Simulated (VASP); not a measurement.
# Sb5S2 (R-3m) in VASP: notebook

The runs below take Sb5S2 through relaxation of cell and atoms, single point, with PBE.

Program: VASP 6.6.1. These are calculated values, not measurements. Logs are shortened: lines on timing, memory, paths and dates and some standing lists are left out, and cuts for length are marked.

### Step 1. The cell of the first run

The structure is trigonal, space group R-3m (No. 166). The conventional cell has a = 7.334 Å, b = 7.334 Å, c = 12.390 Å, α = 90.00°, β = 90.00°, γ = 120.00°. Sb (site symmetry 2/m) has 2 Sb at 2.64 Å and 2 S at 2.96 Å within 3.5 Å. Within 3.4 Å of Sb (site symmetry 3m) lie 1 S at 2.55 Å and 3 Sb at 2.64 Å. Within 3.9 Å of S (site symmetry -3m) lie 8 Sb at 2.96 to 3.65 Å. S (site symmetry -3m) has 2 Sb at 2.55 Å within 3.4 Å.

The cell was generated, and may not be a known phase.

### Step 2. Relaxation of cell and atoms, PBE

Contents of INCAR:

```
SYSTEM = Sb5S2
PREC     = Accurate       ! precision mode
ENCUT    = 500            ! plane-wave cutoff, eV
EDIFF    = 1E-7           ! SCF threshold, eV
ISMEAR   = 0              ! smearing method
SIGMA    = 0.2            ! smearing width, eV
LREAL    = .False.        ! projectors in reciprocal space
LASPH    = .True.         ! aspherical terms in the spheres
NELM     = 120            ! most SCF steps
ALGO     = Normal         ! electronic algorithm
ISIF     = 3              ! what is computed and relaxed
LWAVE    = .False.        ! write WAVECAR
LCHARG   = .False.        ! write CHGCAR
GGA      = PE             ! functional
IBRION   = 2              ! ionic algorithm
NSW      = 36             ! ionic steps
EDIFFG   = -0.08          ! ionic threshold
GGA_COMPAT= .False.      
NELMIN   = 4
```

Contents of KPOINTS:

```
Automatic mesh
0
Gamma
  3 3 3
  0 0 0
```

Contents of POSCAR:

```
Sb5S2
1.0
    3.6667707600      2.1170110900      4.1300569000
   -3.6667707600      2.1170110900      4.1300569000
    0.0000000000     -4.2340221700      4.1300569000
Sb S
5 2
Direct
    0.5000000000      0.5000000000      0.0000000000
    0.0000000000      0.5000000000      0.5000000000
    0.5000000000      0.0000000000      0.5000000000
    0.2057857700      0.2057857700      0.2057857700
    0.7942142300      0.7942142300      0.7942142300
    0.5000000000      0.5000000000      0.5000000000
    0.0000000000      0.0000000000      0.0000000000
```

Potentials or basis: VASP PAW PBE potentials, release 64 (Sb, S).

Launch:

```sh
$ cat potpaw_PBE.64/Sb/POTCAR potpaw_PBE.64/S/POTCAR > POTCAR
$ mpirun -np 1 vasp_std > vasp.out
```

OUTCAR:

```text
SYSTEM = Sb5S2
   PREC = Accurate
   ENCUT = 500
   EDIFF = 1E-7
   ISMEAR = 0
   LREAL = .False.
   LASPH = .True.
   NELM = 120
   ISIF = 3
   GGA = PE
   IBRION = 2
   NSW = 36
   EDIFFG = -0.08
   NELMIN = 4

 ion  position               nearest neighbor table
   1  0.500  0.500  0.000-   4 2.64   5 2.64   6 2.96   6 2.96   3 3.67   2 3.67   3 3.67   2 3.67

   2  0.000  0.500  0.500-   4 2.64   5 2.64   6 2.96   6 2.96   3 3.67   3 3.67   1 3.67   1 3.67

   3  0.500  0.000  0.500-   4 2.64   5 2.64   6 2.96   6 2.96   2 3.67   2 3.67   1 3.67   1 3.67

   4  0.206  0.206  0.206-   7 2.55   3 2.64   2 2.64   1 2.64
   5  0.794  0.794  0.794-   7 2.55   3 2.64   2 2.64   1 2.64
   6  0.500  0.500  0.500-   1 2.96   1 2.96   3 2.96   2 2.96   3 2.96   2 2.96
   7  0.000  0.000  0.000-   4 2.55   5 2.55

  LATTYP: Found a trigonal (rhomboedric) cell.
 ALAT       =     5.9147539030
 COS(alpha) =     0.2313579213

  Lattice vectors:

 A1 = (   3.6667707600,   2.1170110900,   4.1300569000)
 A2 = (  -3.6667707600,   2.1170110900,   4.1300569000)
 A3 = (   0.0000000000,  -4.2340221700,   4.1300569000)

Analysis of symmetry for initial positions (statically):
=====================================================================
 Subroutine PRICEL returns:
 Original cell was already a primitive cell.

 Routine SETGRP: Setting up the symmetry group for a
 trigonal (rhombohedral) supercell.

 Subroutine GETGRP returns: Found 12 space group operations
 (whereof 12 operations were pure point group operations)
 out of a pool of 12 trial point group operations.

The static configuration has the point symmetry D_3d.

Analysis of symmetry for dynamics (positions and initial velocities):
=====================================================================
 Subroutine PRICEL returns:
 Original cell was already a primitive cell.

 Routine SETGRP: Setting up the symmetry group for a
 trigonal (rhombohedral) supercell.

 Subroutine GETGRP returns: Found 12 space group operations
 (whereof 12 operations were pure point group operations)
 out of a pool of 12 trial point group operations.

The dynamic configuration has the point symmetry D_3d.

 Subroutine INISYM returns: Found 12 space group operations
 (whereof 12 operations are pure point group operations),
 and found     1 'primitive' translations

----------------------------------------------------------------------------------------

                                     Primitive cell

  volume of cell :     192.3597

  direct lattice vectors                    reciprocal lattice vectors
     3.666770760  2.117011090  4.130056900     0.136359765  0.078727347  0.080709138
    -3.666770760  2.117011090  4.130056900    -0.136359765  0.078727347  0.080709138
     0.000000000 -4.234022170  4.130056900     0.000000000 -0.157454694  0.080709138

  length of vectors
     5.914753905  5.914753905  5.914753903     0.176934863  0.176934863  0.176934863

  position of ions in fractional coordinates (direct lattice)
     0.500000000  0.500000000  0.000000000
     0.000000000  0.500000000  0.500000000
     0.500000000  0.000000000  0.500000000
     0.205785770  0.205785770  0.205785770
     0.794214230  0.794214230  0.794214230
     0.500000000  0.500000000  0.500000000
     0.000000000  0.000000000  0.000000000

  ion indices of the primitive-cell ions
   primitive index   ion index
                 1           1
                 2           2
                 3           3
                 4           4
                 5           5
                 6           6
                 7           7

----------------------------------------------------------------------------------------

 KPOINTS: Automatic mesh

Automatic generation of k-mesh.
 Grid dimensions read from file:
 generate k-points for:    3    3    3

 Generating k-lattice:

  Cartesian coordinates                     Fractional coordinates (reciprocal lattice)
     0.045453255  0.026242449  0.026903046     0.333333333  0.000000000  0.000000000
    -0.045453255  0.026242449  0.026903046     0.000000000  0.333333333  0.000000000
     0.000000000 -0.052484898  0.026903046     0.000000000  0.000000000  0.333333333

  Length of vectors
     0.058978288  0.058978288  0.058978288

  Shift w.r.t. Gamma in fractional coordinates (k-lattice)
     0.000000000  0.000000000  0.000000000

 Subroutine IBZKPT returns following result:
 ===========================================

 Found      6 irreducible k-points:

 Following reciprocal coordinates:
            Coordinates               Weight
  0.000000  0.000000  0.000000      1.000000
  0.333333  0.000000  0.000000      6.000000
  0.333333  0.333333  0.000000      6.000000
 -0.333333  0.333333  0.000000      6.000000
  0.333333  0.333333  0.333333      2.000000
 -0.333333  0.333333  0.333333      6.000000
   k-points           NKPTS =      6   k-points in BZ     NKDIM =      6   number of bands    NBANDS=     22
[... 40 lines left out ...]
  Thomas-Fermi vector in A             =   2.072872
   LORBIT       =      0    0 simple, 1 ext, 2 COOP (PROOUT), +10 PAW based schemes
   GGA     = PE    functional components
   LHFCALC =     F    Hartree Fock is set to
   AEXX    =    0.0000 exact exchange contribution
   IVDW    =     0    specifies the selected vdW correction
   LEPSILON=     F    determine dielectric tensor
   LRPA    =     F    only Hartree local field effects (RPA)
 conjugate gradient relaxation of ions
 non-spin polarized calculation
 Gauss-broadening in eV      SIGMA  =   0.20
  energy-cutoff  :      500.00
  volume of cell :      192.36
 maximum number of plane-waves:      4893
 NGX is ok and might be reduce to    48

--------------------------------------- Ionic step        1  -------------------------------------------

 number of electron      37.0000000 magnetization

 Free energy of the ion-electron system (eV)
  ---------------------------------------------------
  ext. energy  EPLUGINS =         0.00000000
  ---------------------------------------------------
  free energy    TOTEN  =       -23.56315968 eV

  energy without entropy =      -23.41322233  energy(sigma->0) =      -23.48819100

------------------------ aborting loop because EDIFF is reached ----------------------------------------

  FORCE on cell =-STRESS in cart. coord.  units (eV):
  Direction    XX          YY          ZZ          XY          YZ          ZX
  --------------------------------------------------------------------------------------
  -------------------------------------------------------------------------------------
  Total       12.7302678     12.7302678     16.5796456     -0.0000000      0.0000000      0.0000000
  in kB      106.0312654    106.0312656    138.0929948     -0.0000000      0.0000001      0.0000000
  external PRESSURE =     116.7185086 kB  Pullay stress =       0.0000000 kB
[... 104 lines left out ...]
  FREE ENERGIE OF THE ION-ELECTRON SYSTEM (eV)
  ---------------------------------------------------
  free  energy   TOTEN  =       -25.2359025041 eV

  energy  without entropy=      -25.1055729357  energy(sigma->0) =      -25.17073772

 E-fermi :   5.0155     XC(G=0):  -8.9117

 val. band max:        4.9674496176   @ k =   0.3333   0.3333   0.0000
 cond. band min:       5.0793183022   @ k =   0.3333   0.3333   0.3333
 fundamental gap:      0.1118686846
 Fermi energy:         5.0154608635

 k-point     1 :       0.0000    0.0000    0.0000
  band No.  band energies     occupation
      1      -8.3310      2.00000
      2      -7.6097      2.00000
      3      -5.2009      2.00000
      4      -4.8696      2.00000
      5      -3.7162      2.00000
      6      -3.7162      2.00000
[... 124 lines left out ...]
      6      -3.5296      2.00000
[... 14 lines left out ...]
     21       5.5524      0.00015
     22       5.9149      0.00000

 E-fermi :   8.0628     XC(G=0): -10.1616

 val. band max:        7.9348442522   @ k =  -0.3333   0.3333   0.3333
 cond. band min:       8.1444943158   @ k =   0.3333   0.0000   0.0000
 fundamental gap:      0.2096500636
 Fermi energy:         8.0627775020

 k-point     1 :       0.0000    0.0000    0.0000
  band No.  band energies     occupation
      1      -6.4605      2.00000
      2      -4.7255      2.00000
      3      -2.6249      2.00000
      4      -1.6513      2.00000
      5      -0.4948      2.00000
      6      -0.4948      2.00000
[... 124 lines left out ...]
      6      -0.7688      2.00000
[... 14 lines left out ...]
     21       8.4446      0.00694
     22       8.8540      0.00000

[... ionic steps 4 to 18 ...]

--------------------------------------- Ionic step       19  -------------------------------------------

 number of electron      37.0000003 magnetization

------------------------ aborting loop because EDIFF is reached ----------------------------------------

  FORCE on cell =-STRESS in cart. coord.  units (eV):
  Direction    XX          YY          ZZ          XY          YZ          ZX
  --------------------------------------------------------------------------------------
  -------------------------------------------------------------------------------------
  Total       -0.7120246     -0.7120246     -0.3449041      0.0000000     -0.0000000      0.0000000
  in kB       -6.1721545     -6.1721545     -2.9897860      0.0000000     -0.0000000      0.0000000
  external PRESSURE =      -5.1113650 kB  Pullay stress =       0.0000000 kB
[... 67 lines left out ...]
  energy  without entropy=      -26.2364871813  energy(sigma->0) =      -26.29301754

--------------------------------------- Ionic step       21  -------------------------------------------

 number of electron      37.0000003 magnetization

 Free energy of the ion-electron system (eV)
  ---------------------------------------------------
  ext. energy  EPLUGINS =         0.00000000
  ---------------------------------------------------
  free energy    TOTEN  =       -26.35264509 eV

  energy without entropy =      -26.24029301  energy(sigma->0) =      -26.29646905

 E-fermi :   7.1048     XC(G=0):  -9.8583

 val. band max:        7.0474101823   @ k =  -0.3333   0.3333   0.3333
 cond. band min:       7.1099034363   @ k =   0.3333   0.0000   0.0000
 fundamental gap:      0.0624932539
 Fermi energy:         7.1048009082

 k-point     1 :       0.0000    0.0000    0.0000
  band No.  band energies     occupation
      1      -6.8683      2.00000
      2      -5.2850      2.00000
      3      -3.3360      2.00000
      4      -2.0726      2.00000
      5      -1.2559      2.00000
      6      -1.1957      2.00000
[... 173 lines left out ...]
  FREE ENERGIE OF THE ION-ELECTRON SYSTEM (eV)
  ---------------------------------------------------
  free  energy   TOTEN  =       -26.3526450852 eV

  energy  without entropy=      -26.2402930124  energy(sigma->0) =      -26.29646905

 reached required accuracy - stopping structural energy minimisation
```

Wall time 12 min (1 thread of Intel Xeon 8481C, shared host); peak memory 0.34 GiB.

What came out:

```
Free energy                           : -26.3526 eV
Relaxed volume                        : 26.25 Å³/atom
Relaxed cell                          : a = 6.347 Å, b = 6.347 Å, c = 6.347 Å, α = 60.72°, β = 60.72°, γ = 60.72°
Space group after relaxing (to 0.1 Å) : R-3m (No. 166)
Energy gained by relaxing             : 398.5 meV/atom
Ionic steps                           : 21
Pressure after relaxing               : -0.2 GPa
Largest force after relaxing          : 0.010 eV/Å
Band gap on the k mesh                : zero (an odd number of electrons rules out a gap without spin polarisation)
```

Forces in eV/Å, atoms in the order of the input:
```
Sb   0.000  0.000  0.000
Sb   0.000  0.000  0.000
Sb   0.000  0.000  0.000
Sb   0.000  0.000  0.010
Sb   0.000  0.000 -0.010
S    0.000  0.000  0.000
S    0.000  0.000  0.000
```

Stress tensor (GPa, compression positive):
```
-0.31  0.00  0.00
 0.00 -0.31  0.00
 0.00  0.00  0.00
```

Step by step:
```csv
step,energy change (eV),largest force (eV/Å),pressure (GPa),volume (Å³)
1,0.0000,4.0859,11.67,192.36
2,-1.3141,0.0782,-4.34,253.60
3,-1.6727,0.9331,-1.07,230.43
4,-1.6729,0.9729,-0.91,229.63
5,-1.7661,0.5669,-0.42,225.19
6,-1.8033,0.0077,0.28,220.34
7,-1.8784,0.1523,-0.21,218.65
8,-2.0497,0.6299,-1.57,212.96
9,-2.3127,1.4701,-2.67,199.10
10,-2.3483,1.4788,-2.53,197.04
11,-2.3851,1.5079,-2.14,193.23
12,-2.3887,1.5212,-1.94,191.81
13,-2.4350,1.4608,-1.75,190.83
14,-2.5558,1.2634,-1.08,187.91
15,-2.7023,0.7801,0.60,182.13
16,-2.4673,0.6974,5.86,170.90
17,-2.7135,0.6011,1.37,180.02
18,-2.7599,0.3631,0.61,181.78
19,-2.7863,0.0407,-0.51,184.83
20,-2.7864,0.0555,-0.46,184.67
21,-2.7895,0.0101,-0.21,183.74
```

Final structure:
```
Sb S
1.0
     3.20788    1.85207    5.15425
    -3.20788    1.85207    5.15425
     0.00000   -3.70414    5.15425
Sb S
5 2
Cartesian
  0.0000 1.8521 5.1543
  -1.6039 -0.9260 5.1543
  1.6039 -0.9260 5.1543
  0.0000 0.0000 2.6737
  0.0000 0.0000 12.7891
  0.0000 0.0000 7.7314
  0.0000 0.0000 0.0000
```

Caveat: the k points lie up to 0.40 Å⁻¹ apart in the final cell, too coarse for converged energies and pressures of a metal; spin-orbit coupling is left out, which moves the levels of the heavy elements; an odd number of electrons without spin polarisation forces a metal; a magnetic or distorted state may lie lower.

### Step 3. Single point, PBE

This run uses another cell than the first one, of 26.09 Å³/atom.

Contents of INCAR:

```
SYSTEM = Sb5S2
PREC = Accurate
ENCUT = 500
EDIFF = 1E-6
ISMEAR = 0
SIGMA = 0.2
LREAL = .FALSE.
LASPH = .TRUE.
NELM = 120
ALGO = Normal
ISIF = 2
LWAVE = .FALSE.
LCHARG = .TRUE.
GGA = PE
LELF = .TRUE.
LVHAR = .TRUE.
NBANDS = 28
GGA_COMPAT = .FALSE.
```

Contents of KPOINTS:

```
regular mesh
0
G
  3 3 3
  0 0 0
```

Contents of POSCAR:

```
Sb5S2
1.0
    3.2008640699      1.8480197345      5.1453661633
   -3.2008640699      1.8480197345      5.1453661633
    0.0000000000     -3.6960394627      5.1453661655
Sb S
5 2
Direct
    0.5000000000      0.5000000000      0.0000000000
    0.0000000000      0.5000000000      0.5000000000
    0.5000000000      0.0000000000      0.5000000000
    0.1727359232      0.1727359232      0.1727359232
    0.8272640768      0.8272640768      0.8272640768
    0.5000000000      0.5000000000      0.5000000000
    0.0000000000      0.0000000000      0.0000000000
```

Potentials or basis: VASP PAW PBE potentials, release 64 (Sb, S).

Launch:

```sh
$ cat potpaw_PBE.64/Sb/POTCAR potpaw_PBE.64/S/POTCAR > POTCAR
$ mpirun -np 1 vasp_std > vasp.out
```

Run time: 22 s. Hardware: 1 thread of Intel Xeon 6975P-C (Granite Rapids), shared host; peak memory 0.3 GiB.

Results (log left out):

```yaml
Free_energy: -26.3541 eV
Pressure: 0.1 GPa
Largest_force: 0.021 eV/Å
Band_gap_on_the_k_mesh: zero (an odd number of electrons rules out a gap without spin polarisation)
```

Forces on the atoms (eV/Å):
```
Sb   0.000  0.000  0.000
Sb   0.000  0.000  0.000
Sb   0.000  0.000  0.000
Sb   0.000  0.000  0.021
Sb   0.000  0.000 -0.021
S    0.000  0.000  0.000
S    0.000  0.000  0.000
```

Stress tensor (GPa, compression positive):
```
-0.01  0.00  0.00
 0.00 -0.01  0.00
 0.00  0.00  0.42
```

Levels at points of the mesh, in eV from the Fermi level:
| k point | band 15 | band 16 | band 17 | band 18 | band 19 | band 20 | band 21 | band 22 |
| --- | --- | --- | --- | --- | --- | --- | --- | --- |
| (0.00, 0.00, 0.00) | -2.20 | -1.19 | -0.70 | -0.70 | 0.35 | 1.59 | 1.59 | 1.90 |

Caveat: the k points lie up to 0.40 Å⁻¹ apart, too coarse for converged energies and pressures of a metal; spin-orbit coupling is left out, which moves the levels of the heavy elements; an odd number of electrons without spin polarisation forces a metal; a magnetic or distorted state may lie lower.

### Step 4. Single point, PBE

This run uses another cell than the first one, of 31.94 Å³/atom.

Contents of INCAR:

```
PREC = Accurate ; ENCUT = 500
EDIFF = 1E-6 ; ISMEAR = 0
SIGMA = 0.2 ; LREAL = False
LASPH = True ; NELM = 120
ALGO = Normal ; ISIF = 2
LWAVE = False ; LCHARG = False
GGA = PE ; NBANDS = 28
GGA_COMPAT = False
```

Contents of KPOINTS:

```
Automatic mesh
0
Gamma
  3 3 3
```

Contents of POSCAR:

```
Sb5S2
1.0
    3.2335611132      1.8668973792      6.1724498210
   -3.2335611132      1.8668973792      6.1724498210
    0.0000000000     -3.7337947583      6.1724498210
Sb S
5 2
Direct
    0.5000000000      0.5000000000      0.0000000000
    0.0000000000      0.5000000000      0.5000000000
    0.5000000000      0.0000000000      0.5000000000
    0.0827576896      0.0827576896      0.0827576896
    0.9172423104      0.9172423104      0.9172423104
    0.2187602016      0.2187602016      0.2187602016
    0.7812397984      0.7812397984      0.7812397984
```

Launch:

```sh
$ cat potpaw_PBE.64/Sb/POTCAR potpaw_PBE.64/S/POTCAR > POTCAR
$ mpirun -np 1 vasp_std > vasp.out
```

Run time: 77 s. Hardware: 1 thread of Intel Xeon 8481C, shared host; peak memory 0.39 GiB.

It converged, with:

* Free energy: -26.4990 eV
* Pressure: 0.0 GPa
* Largest force: 0.010 eV/Å
* Band gap on the k mesh: zero (an odd number of electrons rules out a gap without spin polarisation)

Forces in eV/Å, atoms in the order of the input:
```
Sb   0.000  0.000  0.000
Sb   0.000  0.000  0.000
Sb   0.000  0.000  0.000
Sb   0.000  0.000  0.001
Sb   0.000  0.000 -0.001
S    0.000  0.000 -0.010
S    0.000  0.000  0.010
```

Stress tensor (GPa, compression positive):
```
-0.08  0.00  0.00
 0.00 -0.08  0.00
 0.00  0.00  0.07
```

Levels at points of the mesh, in eV from the Fermi level:
| k point | band 14 | band 15 | band 16 | band 17 | band 18 | band 19 | band 20 | band 21 | band 22 | band 23 |
| --- | --- | --- | --- | --- | --- | --- | --- | --- | --- | --- |
| (0.00, 0.00, 0.00) | -3.08 | -3.08 | -2.23 | 0.61 | 0.78 | 0.78 | 1.03 | 1.16 | 1.16 | 2.40 |

Caveat: the k points lie up to 0.39 Å⁻¹ apart, too coarse for converged energies and pressures of a metal; spin-orbit coupling is left out, which moves the levels of the heavy elements; an odd number of electrons without spin polarisation forces a metal; a magnetic or distorted state may lie lower.

### Step 5. Summary

| task | cell | gap on the mesh (eV) | pressure (GPa) | largest force (eV/Å) |
| --- | --- | --- | --- | --- |
| relaxation of cell and atoms | relaxed from a = 5.915 Å, angles 76.6°, 7 atoms, atomic positions A | none | -0.2 | 0.01 |
| single point | a = 6.335 Å, angles 60.7°, 7 atoms, atomic positions B | none | 0.1 | 0.02 |
| single point | a = 7.214 Å, angles 53.3°, 7 atoms, atomic positions C | none | 0.0 | 0.01 |

Alike in all rows: level PBE; potentials or basis VASP PAW PBE potentials, release 64 (Sb, S); no spin polarisation; k mesh 3 × 3 × 3; cutoff (eV) 500; smearing gaussian 0.2 eV.

Caveats: all runs use coarse meshes; spin-orbit coupling is left out, which moves the levels of the heavy elements; an odd number of electrons without spin polarisation forces a metal; a magnetic or distorted state may lie lower.

Absolute energies hang on the potentials; compare differences alone.

The gap in the log of VASP goes by the Fermi energy; the results here count the filled bands.